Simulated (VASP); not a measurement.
# Mn (P6/mmm) in VASP: a series of runs

Runs on Mn. Level: PBE. Tasks: single point, relaxation of cell and atoms.

All numbers are computed with VASP 6.6.1; they aren't measurements. Logs are shortened: lines on timing, memory, paths and dates and some standing lists are left out, and cuts for length are marked.

## (1) The cell of the first run

Symmetry: P6/mmm, No. 191, hexagonal system. Conventional cell: a = 3.895 Å, b = 3.895 Å, c = 2.460 Å, α = 90.00°, β = 90.00°, γ = 120.00°. Within 3.2 Å of Mn (site symmetry 6/mmm) lie 14 Mn at 2.46 to 2.56 Å. Within 3.0 Å of Mn (site symmetry -6m2) lie 11 Mn at 2.25 to 2.56 Å.

This isn't the form of Mn at room conditions, which is a 58-atom cubic cell.

## (2) Single point, PBE, collinear spin, ferrimagnetic start

File INCAR:

```
PREC     = Accurate       # precision mode
ENCUT    = 520            # plane-wave cutoff, eV
EDIFF    = 1E-6           # SCF threshold, eV
ISMEAR   = 0              # smearing method
SIGMA    = 0.1            # smearing width, eV
LREAL    = F              # projectors in reciprocal space
LASPH    = T              # aspherical terms in the spheres
NELM     = 150            # most SCF steps
ALGO     = Normal         # electronic algorithm
ISIF     = 2              # what is computed and relaxed
LWAVE    = F              # write WAVECAR
LCHARG   = T              # write CHGCAR
ISPIN    = 2              # spin polarisation
MAGMOM   = 2.83 -1.08 -1.08 # initial moments
LORBIT   = 11             # projections on sites
LMAXMIX  = 4              # l up to which the mixer works
GGA      = PE             # functional
LELF     = T              # ELF
LVHAR    = T            
NBANDS   = 30             # bands
```

File KPOINTS:

```
Automatic mesh
0
Gamma
  6 6 8
```

File POSCAR:

```
Mn
1.0
    3.8950536345      0.0000000000      0.0000000000
   -1.9475268173      3.3732153966      0.0000000000
    0.0000000000      0.0000000000      2.4595230598
Mn
3
Direct
    0.0000000000      0.0000000000      0.0000000000
    0.3333333333      0.6666666667      0.5000000000
    0.6666666667      0.3333333333      0.5000000000
```

Potentials or basis: VASP PAW PBE potentials, release 64 (Mn_pv).

Run with:

```
$ cat potpaw_PBE.64/Mn_pv/POTCAR > POTCAR
$ mpirun -np 1 vasp_std > vasp.out
```

OUTCAR:

```text
PREC = Accurate
   ENCUT = 520
   EDIFF = 1E-6
   ISMEAR = 0
   LREAL = F
   LASPH = T
   NELM = 150
   ISIF = 2
   ISPIN = 2
   LORBIT = 11
   GGA = PE

 ion  position               nearest neighbor table
   1  0.000  0.000  0.000-   2 2.56   3 2.56   2 2.56   3 2.56   3 2.56   3 2.56   2 2.56   2 2.56
                             3 2.56   3 2.56   2 2.56   2 2.56
   2  0.333  0.667  0.500-   3 2.25   3 2.25   3 2.25   1 2.56   1 2.56   1 2.56   1 2.56   1 2.56
                             1 2.56
   3  0.667  0.333  0.500-   2 2.25   2 2.25   2 2.25   1 2.56   1 2.56   1 2.56   1 2.56   1 2.56
                             1 2.56

  LATTYP: Found a hexagonal cell.
 ALAT       =     3.8950536345
 C/A-ratio  =     0.6314478029

  Lattice vectors:

 A1 = (   3.8950536345,   0.0000000000,   0.0000000000)
 A2 = (  -1.9475268173,   3.3732153966,   0.0000000000)
 A3 = (   0.0000000000,   0.0000000000,   2.4595230598)

Analysis of symmetry for initial positions (statically):
=====================================================================
 Subroutine PRICEL returns:
 Original cell was already a primitive cell.

 Routine SETGRP: Setting up the symmetry group for a
 hexagonal supercell.

 Subroutine GETGRP returns: Found 24 space group operations
 (whereof 24 operations were pure point group operations)
 out of a pool of 24 trial point group operations.

The static configuration has the point symmetry D_6h.

Analysis of symmetry for dynamics (positions and initial velocities):
=====================================================================
 Subroutine PRICEL returns:
 Original cell was already a primitive cell.

 Routine SETGRP: Setting up the symmetry group for a
 hexagonal supercell.

 Subroutine GETGRP returns: Found 24 space group operations
 (whereof 24 operations were pure point group operations)
 out of a pool of 24 trial point group operations.

The dynamic configuration has the point symmetry D_6h.

Analysis of structural, dynamic, and magnetic symmetry:
=====================================================================
 Subroutine PRICEL returns:
 Original cell was already a primitive cell.

 Routine SETGRP: Setting up the symmetry group for a
 hexagonal supercell.

 Subroutine GETGRP returns: Found 24 space group operations
 (whereof 24 operations were pure point group operations)
 out of a pool of 24 trial point group operations.

The overall configuration has the point symmetry D_6h.

 Subroutine INISYM returns: Found 24 space group operations
 (whereof 24 operations are pure point group operations),
 and found     1 'primitive' translations

----------------------------------------------------------------------------------------

                                     Primitive cell

  volume of cell :      32.3153

  direct lattice vectors                    reciprocal lattice vectors
     3.895053634  0.000000000  0.000000000     0.256735874  0.148226526  0.000000000
    -1.947526817  3.373215397  0.000000000     0.000000000  0.296453052  0.000000000
     0.000000000  0.000000000  2.459523060     0.000000000  0.000000000  0.406582893

  length of vectors
     3.895053634  3.895053635  2.459523060     0.296453052  0.296453052  0.406582893

  position of ions in fractional coordinates (direct lattice)
     0.000000000  0.000000000  0.000000000
     0.333333333  0.666666667  0.500000000
     0.666666667  0.333333333  0.500000000

  ion indices of the primitive-cell ions
   primitive index   ion index
                 1           1
                 2           2
                 3           3

----------------------------------------------------------------------------------------

 KPOINTS: Automatic mesh

Automatic generation of k-mesh.
 Grid dimensions read from file:
 generate k-points for:    6    6    8

 Generating k-lattice:

  Cartesian coordinates                     Fractional coordinates (reciprocal lattice)
     0.042789312  0.024704421  0.000000000     0.166666667  0.000000000  0.000000000
     0.000000000  0.049408842  0.000000000     0.000000000  0.166666667  0.000000000
     0.000000000  0.000000000  0.050822862     0.000000000  0.000000000  0.125000000

  Length of vectors
     0.049408842  0.049408842  0.050822862

  Shift w.r.t. Gamma in fractional coordinates (k-lattice)
     0.000000000  0.000000000  0.000000000

 Subroutine IBZKPT returns following result:
 ===========================================

 Found     35 irreducible k-points:

 Following reciprocal coordinates:
            Coordinates               Weight
  0.000000  0.000000  0.000000      1.000000
  0.166667 -0.000000  0.000000      6.000000
  0.333333  0.000000  0.000000      6.000000
  0.500000  0.000000  0.000000      3.000000
  0.166667  0.166667  0.000000      6.000000
  0.333333  0.166667  0.000000     12.000000
[... 16 lines left out ...]
  0.166667 -0.000000  0.375000     12.000000
  0.333333  0.000000  0.375000     12.000000
 [... further k-points ...]
   k-points           NKPTS =     35   k-points in BZ     NKDIM =     35   number of bands    NBANDS=     30
   number of dos      NEDOS =    301   number of ions     NIONS =      3
   total plane-waves  NPLWV =  16200
   dimension x,y,z NGX =    30 NGY =   30 NGZ =   18
   dimension x,y,z NGXF=    60 NGYF=   60 NGZF=   36
   ions per type =               3
   NGX,Y,Z   is equivalent  to a cutoff of  12.80, 12.80, 12.17 a.u.
   NGXF,Y,Z  is equivalent  to a cutoff of  25.61, 25.61, 24.33 a.u.
 SYSTEM =  unknown system
   PREC   = accura    normal or accurate (medium, high low for compatibility)
   ISTART =      0    job   : 0-new  1-cont  2-samecut
   ICHARG =      2    charge: 1-file 2-atom 10-const
   ISPIN  =      2    spin polarized calculation?
   LNONCOLLINEAR =      F non collinear calculations
   LSORBIT =      F    spin-orbit coupling
   LASPH  =      T    aspherical Exc in radial PAW
   ENCUT  =  520.0 eV  38.22 Ry    6.18 a.u.   7.24  7.24  4.57*2*pi/ulx,y,z
   NELM   =    150;   NELMIN=  2; NELMDL= -5     # of ELM steps
   EDIFF  = 0.1E-05   stopping-criterion for ELM
   LREAL  =      F    real-space projection
   EDIFFG = 0.1E-04   stopping-criterion for IOM
   NSW    =      0    number of steps for IOM
   IBRION =     -1    ionic relax: 0-MD 1-quasi-New 2-CG
   NFREE  =      0    steps in history (QN), initial steepest desc. (CG)
   ISIF   =      2    stress and relaxation
   ISYM   =      2    0-nonsym 1-usesym 2-fastsym
   POTIM  = 0.5000    time-step for ionic-motion
   TEBEG  =    0.0;   TEEND  =   0.0 temperature during run
   PSTRESS=    0.0 pullay stress
   NELECT =      39.0000    total number of electrons
   NUPDOWN=      -1.0000    fix difference up-down
   EMIN   =  10.00;   EMAX   =-10.00  energy-range for DOS
   EFERMI =   0.00;   METHOD = LEGACY
   ISMEAR =     0;   SIGMA  =   0.10  broadening in eV -4-tet -1-fermi 0-gaus
   EFERMI_NEDOS =   21; number of points for ismear=-14 and -15
   IALGO  =     38    algorithm
   IMIX   =      4    mixing-type and parameters
     AMIX     =   0.40;   BMIX     =  1.00
     AMIX_MAG =   1.60;   BMIX_MAG =  1.00
  volume/ion in A,a.u.               =      10.77        72.69
  Fermi-wavevector in a.u.,A,eV,Ry     =   1.742985  3.293763 41.334438  3.037995
  Thomas-Fermi vector in A             =   2.815144
   LORBIT       =     11    0 simple, 1 ext, 2 COOP (PROOUT), +10 PAW based schemes
   GGA     = PE    functional components
   LHFCALC =     F    Hartree Fock is set to
   AEXX    =    0.0000 exact exchange contribution
   IVDW    =     0    specifies the selected vdW correction
   LEPSILON=     F    determine dielectric tensor
   LRPA    =     F    only Hartree local field effects (RPA)
 spin polarized calculation
 Gauss-broadening in eV      SIGMA  =   0.10
  energy-cutoff  :      520.00
  volume of cell :       32.32
 maximum number of plane-waves:       915
 NGX is ok and might be reduce to    30
   NGX = 15   NGY = 15   NGZ =  9

 number of electron      39.0000017 magnetization       0.0004166

 number of electron      39.0000017 magnetization      -0.0000524

 Free energy of the ion-electron system (eV)
  ---------------------------------------------------
  ext. energy  EPLUGINS =         0.00000000
  ---------------------------------------------------
  free energy    TOTEN  =       -26.71069114 eV

  energy without entropy =      -26.69674574  energy(sigma->0) =      -26.70371844

 E-fermi :  10.4036     XC(G=0): -13.9888

 val. band max:       10.3890172557   @ k =   0.5000   0.0000   0.1250
 cond. band min:      10.4244150687   @ k =   0.3333   0.0000   0.2500
 fundamental gap:      0.0353978131
 Fermi energy:        10.4035778562

 spin component 1

 k-point     1 :       0.0000    0.0000    0.0000
  band No.  band energies     occupation
      1     -37.8278      1.00000
      2     -37.8278      1.00000
      3     -37.4910      1.00000
      4     -37.4910      1.00000
      5     -37.4079      1.00000
      6     -37.2189      1.00000
[... 781 lines left out ...]
     29      21.1474      0.00000
     30      22.5040      0.00000

 [... further k-points ...]

 spin component 2

 k-point     1 :       0.0000    0.0000    0.0000
  band No.  band energies     occupation
      1     -37.8278      1.00000
      2     -37.8278      1.00000
      3     -37.4911      1.00000
      4     -37.4911      1.00000
      5     -37.4079      1.00000
      6     -37.2189      1.00000
[... 781 lines left out ...]
     29      21.1474      0.00000
     30      22.5040      0.00000

 [... further k-points ...]

------------------------ aborting loop because EDIFF is reached ----------------------------------------

  FORCE on cell =-STRESS in cart. coord.  units (eV):
  Direction    XX          YY          ZZ          XY          YZ          ZX
  --------------------------------------------------------------------------------------
  -------------------------------------------------------------------------------------
  Total       -0.0239766     -0.0239766     -0.0007928      0.0000000      0.0000000      0.0000000
  in kB       -1.1887497     -1.1887497     -0.0393050      0.0000000      0.0000000      0.0000000
  external PRESSURE =      -0.8056015 kB  Pullay stress =       0.0000000 kB

 VOLUME and BASIS-vectors are now :
 -----------------------------------------------------------------------------
  energy-cutoff  :      520.00
  volume of cell :       32.32
      direct lattice vectors                 reciprocal lattice vectors
     3.895053634  0.000000000  0.000000000     0.256735874  0.148226526  0.000000000
    -1.947526817  3.373215397  0.000000000     0.000000000  0.296453052  0.000000000
     0.000000000  0.000000000  2.459523060     0.000000000  0.000000000  0.406582893

 POSITION                                       TOTAL-FORCE (eV/Angst)
 -----------------------------------------------------------------------------------
      0.00000      0.00000      0.00000         0.000000      0.000000      0.000000
     -0.00000      2.24881      1.22976        -0.000000      0.000000     -0.000000
      1.94753      1.12441      1.22976         0.000000     -0.000000      0.000000
 -----------------------------------------------------------------------------------
    total drift:                               -0.000000      0.000000      0.000000

  FREE ENERGIE OF THE ION-ELECTRON SYSTEM (eV)
  ---------------------------------------------------
  free  energy   TOTEN  =       -26.7106911385 eV

  energy  without entropy=      -26.6967457390  energy(sigma->0) =      -26.70371844

 total charge

# of ion       s       p       d       tot
------------------------------------------
    1        0.401   6.380   5.148  11.930
    2        0.432   6.402   5.211  12.046
    3        0.432   6.402   5.211  12.046
--------------------------------------------------
tot          1.266  19.185  15.571  36.021

 magnetization (x)

# of ion       s       p       d       tot
------------------------------------------
    1        0.000  -0.000  -0.000  -0.000
    2       -0.000   0.000   0.000   0.000
    3       -0.000   0.000   0.000   0.000
--------------------------------------------------
tot         -0.000  -0.000  -0.000  -0.000
```

It took 3 min on 1 thread of Intel Xeon 8259CL, shared host; peak memory 0.18 GiB.

What came out:

* Free energy: -26.7107 eV
* Pressure: -0.1 GPa
* Net moment: 0.00 μB per cell
* Valence electrons inside the program's atomic spheres: Mn 11.93, 12.05 (each value once)

Caveat: the moments typed at the start vanished in this run.

## (3) Relaxation of cell and atoms, PBE, collinear spin, ferrimagnetic start

This run uses another cell than the first one, of 12.84 Å³/atom.

File INCAR:

```
PREC = Accurate
ENCUT = 600
EDIFF = 1E-6
ISMEAR = 0
SIGMA = 0.1
LREAL = F
LASPH = T
NELM = 150
ALGO = Normal
ISIF = 3
LWAVE = F
LCHARG = F
ISPIN = 2
MAGMOM = 2.83 -1.08 -1.08
LORBIT = 11
LMAXMIX = 4
GGA = PE
IBRION = 2
NSW = 80
EDIFFG = -0.05
```

KPOINTS is that of step 2.

File POSCAR:

```
Mn
1.0
    4.1587154108      0.0000000000      0.0000000000
   -2.0793577054      3.6015531929      0.0000000000
    0.0000000000      0.0000000000      2.5719197868
Mn
3
Direct
    0.0000000000      0.0000000000      0.0000000000
    0.3333333333      0.6666666667      0.5000000000
    0.6666666667      0.3333333333      0.5000000000
```

Potentials or basis: VASP PAW PBE potentials, release 64 (Mn_pv).

Run with:

```
$ cat potpaw_PBE.64/Mn_pv/POTCAR > POTCAR
$ mpirun -np 1 vasp_std > vasp.out
```

It took 14 min on 1 thread of Intel Xeon 8259CL, shared host; peak memory 0.24 GiB.

It converged, with:

```
Free energy                                           : -26.7165 eV
Relaxed volume                                        : 10.77 Å³/atom
Relaxed cell                                          : a = 3.894 Å, b = 3.894 Å, c = 2.459 Å, α = 90.00°, β = 90.00°, γ = 120.00°
Space group after relaxing (to 0.1 Å)                 : P6/mmm (No. 191)
Energy gained by relaxing                             : 175.7 meV/atom
Ionic steps                                           : 8
Pressure after relaxing                               : 0.0 GPa
Net moment                                            : 0.00 μB per cell
Valence electrons inside the program's atomic spheres : Mn 11.93, 12.05 (each value once)
```

The path:
| step | energy change (eV) | largest force (eV/Å) | pressure (GPa) | volume (Å³) |
| --- | --- | --- | --- | --- |
| 1 | 0.0000 | 0.0000 | -19.69 | 38.52 |
| 2 | -0.4079 | 0.0000 | 19.28 | 30.38 |
| 3 | -0.5165 | 0.0000 | -0.87 | 32.39 |
| 4 | -0.5168 | 0.0000 | 0.06 | 32.28 |
| 5 | -0.5263 | 0.0000 | 1.51 | 32.12 |
| 6 | -0.5265 | 0.0000 | 1.41 | 32.14 |
| 7 | -0.5256 | 0.0000 | -1.97 | 32.54 |
| 8 | -0.5272 | 0.0000 | 0.02 | 32.30 |

Final structure:
```
Mn
1.0
     3.89415    0.00000    0.00000
    -1.94708    3.37243    0.00000
     0.00000    0.00000    2.45950
Mn
3
Direct
  0.00000 0.00000 0.00000
  0.33333 0.66667 0.50000
  0.66667 0.33333 0.50000
```

Levels at points of the mesh, in eV from the Fermi level:
Spin up:
```tsv
k point	band 17	band 18	band 19	band 20	band 21	band 22
(0.00, 0.00, 0.00)	-1.08	-0.51	-0.51	-0.12	-0.12	-0.02
(0.50, 0.00, 0.00)	-1.09	-0.99	0.04	0.11	1.22	1.29
(0.00, 0.00, 0.50)	-0.70	-0.59	-0.59	1.41	1.41	1.80
(0.50, 0.00, 0.50)	-0.71	-0.63	-0.03	0.43	1.18	1.56
```
Spin down:
| k point | band 17 | band 18 | band 19 | band 20 | band 21 | band 22 |
| --- | --- | --- | --- | --- | --- | --- |
| (0.00, 0.00, 0.00) | -1.08 | -0.51 | -0.51 | -0.12 | -0.12 | -0.02 |
| (0.50, 0.00, 0.00) | -1.09 | -0.99 | 0.04 | 0.11 | 1.22 | 1.29 |
| (0.00, 0.00, 0.50) | -0.70 | -0.59 | -0.59 | 1.41 | 1.41 | 1.80 |
| (0.50, 0.00, 0.50) | -0.71 | -0.63 | -0.03 | 0.43 | 1.18 | 1.56 |

Caveat: the volume moved by over 15 % at a fixed basis, so the end points are rough; the highest band is partly filled, so the run has too few bands; the moments typed at the start vanished in this run.
